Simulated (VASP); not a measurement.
Crystal: Cu3O2.

```xyz
5
Lattice="-2.0230 2.0230 3.6736 2.0230 -2.0230 3.6736 2.0230 2.0230 -3.6736" Properties=species:S:1:pos:R:3 pbc="T T T"
Cu    0.0000    0.0000    0.0000
Cu    0.0000    2.0230    1.8368
Cu    2.0230    0.0000    1.8368
O     0.0000    2.0230    0.0000
O     2.0230    0.0000    0.0000
```

Base run:

```yaml
Program: VASP 6.6.1
Functional: PBE
Potentials_or_basis: VASP PAW PBE potentials, release 64 (Cu, O)
Cutoff: 520 eV
k_mesh: 9 × 9 × 9
Occupations: fermi-dirac, width 0.05 eV
Spin: no spin polarisation
Hubbard_terms: Cu d U = 1.0 eV
```

Its results: band gap on the k mesh zero (an odd number of electrons rules out a gap without spin polarisation); pressure 1.1 GPa.

**Question.** The run is repeated on the same cell with these changes: functional from PBE to r2SCAN; hubbard terms from Cu d U = 1.0 eV to none. What comes out?

**Answer.** Band gap on the k mesh zero (an odd number of electrons rules out a gap without spin polarisation); pressure -3.7 GPa.

Several settings changed at once.

Caveats: U without spin polarisation on a metal has little footing (at least some runs); the cell stands under tension (at least some runs); the PAW data sets were made with another functional, which shifts forces and pressure a little (at least some runs).

Wall time of the runs with 5 atoms in the input: PBE+U single point, 2.3 min on one MPI rank of Intel Xeon 8481C; r2SCAN single point, 11 min on one MPI rank of AMD EPYC 7R13 (Zen 3). Launch command: `mpirun -np 1 vasp_std > vasp.out`. This isn't a like-for-like benchmark. The hosts were shared, so the times are rough.
